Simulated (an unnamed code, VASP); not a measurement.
Two plane-wave programs on BP

```
B P
1.0
     0.00000    2.26246    2.26246
     2.26246    0.00000    2.26246
     2.26246    2.26246    0.00000
B P
1 1
Direct
  0.00000 0.00000 0.00000
  0.25000 0.25000 0.25000
```

Alike in both runs: functional HSE06; k mesh 6 × 6 × 6; occupations gaussian, width 0.02 eV; no spin polarisation.

The unnamed code relaxed the structure, and its values are those at the end. VASP's run is a single point on that final structure, the one shown.

|  | VASP | unnamed code |
| --- | --- | --- |
| version | VASP 6.6.1 | unnamed code |
| potentials or method | VASP PAW PBE potentials, release 64 (B, P) | scalar-relativistic, plane waves, PAW |
| plane-wave cutoff (eV) | 520 | 420 |
| valence electrons in the cell | 8 | 8 |

```csv
,VASP,unnamed code,unnamed code less VASP
gap on the k mesh at the Fermi level (eV),2.04,2.05,+0.004
least direct gap on the mesh (eV),4.35,4.36,+0.007
pressure (GPa),-0.6,0.0,+0.56
```

Cost of the runs:

|  | unnamed code | VASP |
| --- | --- | --- |
| wall time | 11 s | not given |
| run on | 4 threads | 1 core |
| processor | Arm Neoverse V1 | Intel Xeon 6975P-C (Granite Rapids) |
| launch command | `dft run input.yaml --threads 4 --pin off --max-ram 10240MiB --backend cpu --events-out ev --progress --plain --runs-dir out` | `mpirun -np 1 vasp_std > vasp.out` |

Each time is that of a single run on a shared host, so it is rough. The unnamed code's time covers its whole relaxation, of 4 steps. The unnamed code was a development build.
